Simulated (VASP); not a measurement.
Set up this calculation in VASP 6.6.1, as the native input.

```yaml
Task: single point
Functional: PBE
Potentials_or_basis: VASP PAW PBE potentials, release 64 (Na_pv, Cl)
Cutoff: 500 eV
k_mesh: 5 × 5 × 5
Occupations: fermi-dirac, width 0.0385 eV
Spin: no spin polarisation
Dipole_correction: no
Further_INCAR_settings: ALGO = Normal; EDIFF = 1e-06; NBANDS = 14
```

The structure of NaCl lies in POSCAR:

```
NaCl
1.0
    0.0000000000      2.9254380000      2.9254380000
    2.9254380000      0.0000000000      2.9254380000
    2.9254380000      2.9254380000      0.0000000000
Na Cl
1 1
Direct
    0.0000000000      0.0000000000      0.0000000000
    0.5000000000      0.5000000000      0.5000000000
```

The input as run:

INCAR

```
SYSTEM = NaCl
ALGO     = Normal         ! electronic algorithm
EDIFF    = 1E-6           ! SCF threshold, eV
ENCUT    = 500            ! plane-wave cutoff, eV
GGA      = PE             ! functional
GGA_COMPAT= .FALSE.      
ISIF     = 2              ! what is computed and relaxed
ISMEAR   = -1             ! smearing method
LASPH    = .TRUE.         ! aspherical terms in the spheres
LCHARG   = .FALSE.        ! write CHGCAR
LREAL    = .FALSE.        ! projectors in reciprocal space
LWAVE    = .FALSE.        ! write WAVECAR
NBANDS   = 14             ! bands
NELM     = 120            ! most SCF steps
PREC     = Accurate       ! precision mode
SIGMA    = 0.0385         ! smearing width, eV
```

KPOINTS

```
k-points
0
G
  5 5 5
  0 0 0
```

Potentials or basis: VASP PAW PBE potentials, release 64 (Na_pv, Cl).

Run with:

```bash
$ cat potpaw_PBE.64/Na_pv/POTCAR potpaw_PBE.64/Cl/POTCAR > POTCAR
$ mpirun -np 1 vasp_std > vasp.out
```

Results of the run:

| Item | Value |
| --- | --- |
| Pressure | -1.6 GPa |
| Band gap on the k mesh | 4.71 eV |

Wall time 5.8 s on 1 thread of AMD EPYC 7R13 Processor (Zen 3), on a shared host, peak memory 0.13 GiB.
